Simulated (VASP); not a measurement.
Here is a VASP 6.6.1 calculation.

Contents of INCAR:

```
ALGO = Normal
EDIFF = 1E-6
ENCUT = 400
GGA = PE
GGA_COMPAT = F
ISIF = 2
ISMEAR = -1
LASPH = T
LCHARG = F
LREAL = F
LWAVE = F
NBANDS = 28
NELM = 120
NELMDL = -8
PREC = Accurate
SIGMA = 0.1
```

KPOINTS

```
k-points
0
Gamma
  5 4 1
```

File POSCAR:

```
CrIrPt2
1.0
    3.7652520000      0.0000000000      0.0000000000
   -0.0223340000      5.4392350000      0.0000000000
    0.0000000000      0.0000000000     12.3603180000
Ir Pt Cr
1 2 1
Direct
    0.0044770000      0.5990050000      0.0603230000
    0.4971270000      0.3654430000      0.1712320000
    0.5203340000      0.8991650000      0.1681550000
    0.9656570000      0.1154220000      0.0574230000
```

Potentials or basis: VASP PAW PBE potentials, release 64 (Ir, Pt, Cr_pv).

Launch:

```sh
$ cat potpaw_PBE.64/Ir/POTCAR potpaw_PBE.64/Pt/POTCAR potpaw_PBE.64/Cr_pv/POTCAR > POTCAR
$ mpirun -np 1 vasp_std > vasp.out
```

(1) Predict the largest force.

(2) What does it give for the band gap on the k mesh?

## Answers

(1) 2.711 eV/Å.

(2) zero (an odd number of electrons rules out a gap without spin polarisation).

Caveat: there is no dipole correction, which matters where the two faces differ; spin-orbit coupling is left out, which moves the levels of the heavy elements; the run has no spin polarisation.

Time and hardware: the PBE single point behind this (4 atoms in its input) needed 2 min of wall time on one MPI rank of Intel Xeon 8481C. The host was shared, so the time is rough.
